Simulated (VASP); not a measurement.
Mg5Se: single point with PBE+D3(BJ)

Crystal: Mg5Se.

```
Mg Se
1.0
     3.09631    1.78765    4.14743
    -3.09631    1.78765    4.14743
     0.00000   -3.57531    4.14743
Mg Se
5 1
Direct
  0.11967 0.11967 0.11967
  0.88033 0.88033 0.88033
  0.50000 0.50000 0.00000
  0.00000 0.50000 0.50000
  0.50000 0.00000 0.50000
  0.50000 0.50000 0.50000
```

```json
{
 "Program": "VASP 6.6.1",
 "Task": "single point",
 "Functional": "PBE",
 "Dispersion": "D3(BJ)",
 "Potentials or basis": "VASP PAW PBE potentials, release 64 (Mg, Se)",
 "Cutoff": "600 eV",
 "k mesh": "12 × 12 × 12",
 "Occupations": "gaussian, width 0.1 eV",
 "Spin": "no spin polarisation"
}
```

```json
{"Pressure": "-2.2 GPa", "Largest force": "0.007 eV/Å", "Band gap on the k mesh": "zero (bands 8 and 9 overlap by 1.05 eV)", "Dispersion energy per atom": "-0.295 eV"}
```

Forces on the atoms (eV/Å):
```
Mg   0.000  0.000  0.007
Mg   0.000  0.000 -0.007
Mg   0.000  0.000  0.000
Mg   0.000  0.000  0.000
Mg   0.000  0.000  0.000
Se   0.000  0.000  0.000
```

Stress tensor (GPa, compression positive):
```
-2.12  0.00  0.00
 0.00 -2.12  0.00
 0.00  0.00 -2.26
```

Levels at points of the mesh, in eV from the Fermi level:
```
           k point  band 5  band 6  band 7  band 8  band 9  band 10  band 11  band 12
(0.00, 0.00, 0.00)   -3.99   -0.55   -0.54   -0.54    0.47     0.71     0.71     1.53
(0.50, 0.00, 0.00)   -3.66   -1.71   -0.95   -0.46    0.45     1.08     1.22     2.44
(0.50, 0.50, 0.00)   -3.71   -2.54   -0.91    0.19    1.13     1.16     2.50     3.26
(0.50, 0.50, 0.50)   -3.45   -1.99   -1.44   -1.44   -0.33     1.50     2.69     2.69
```

Wall time 12 min on 1 thread of Oxide Virtual Turin-like Processor, on a shared host, peak memory 0.68 GiB.
